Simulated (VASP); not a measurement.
Input of a VASP 6.6.1 run:

INCAR

```
ALGO     = Normal         # electronic algorithm
EDIFF    = 1E-6           # SCF threshold, eV
ENCUT    = 520            # plane-wave cutoff, eV
GGA      = CA             # functional
ISIF     = 2              # what is computed and relaxed
ISMEAR   = 0              # smearing method
ISPIN    = 2              # spin polarisation
LASPH    = T              # aspherical terms in the spheres
LCHARG   = T              # write CHGCAR
LELF     = T              # ELF
LMAXMIX  = 4              # l up to which the mixer works
LORBIT   = 11             # projections on sites
LREAL    = F              # projectors in reciprocal space
LVHAR    = T            
LWAVE    = F              # write WAVECAR
MAGMOM   = 0.6 0.6        # initial moments
NBANDS   = 20             # bands
NELM     = 150            # most SCF steps
NUPDOWN  = 1.2            # fixed moment
PREC     = Accurate       # precision mode
SIGMA    = 0.15           # smearing width, eV
```

KPOINTS

```
k-points
0
Gamma
  21 21 12
```

POSCAR

```
Ir
1.0
    2.5320989223      0.0000000000      0.0000000000
   -1.2660494611      2.1928619916      0.0000000000
    0.0000000000      0.0000000000      4.1055058928
Ir
2
Direct
    0.6666666667      0.3333333333      0.7500000000
    0.3333333333      0.6666666667      0.2500000000
```

Potentials or basis: VASP PAW LDA potentials, release 64 (Ir).

The run is started by

```console
$ cat potpaw_LDA.64/Ir/POTCAR > POTCAR
$ mpirun -np 1 vasp_std > vasp.out
```

(1) Estimate the pressure.

Answers

(1) 141.8 GPa.

Caveat: the cell stands under pressure; the total moment is fixed, so each spin has its own Fermi level and the state may be an excited one.

The LDA single point behind this (2 atoms in its input) needed 4.9 min of wall time on one MPI rank of AMD EPYC 7R13. The host was shared with other jobs, which can slow a run.
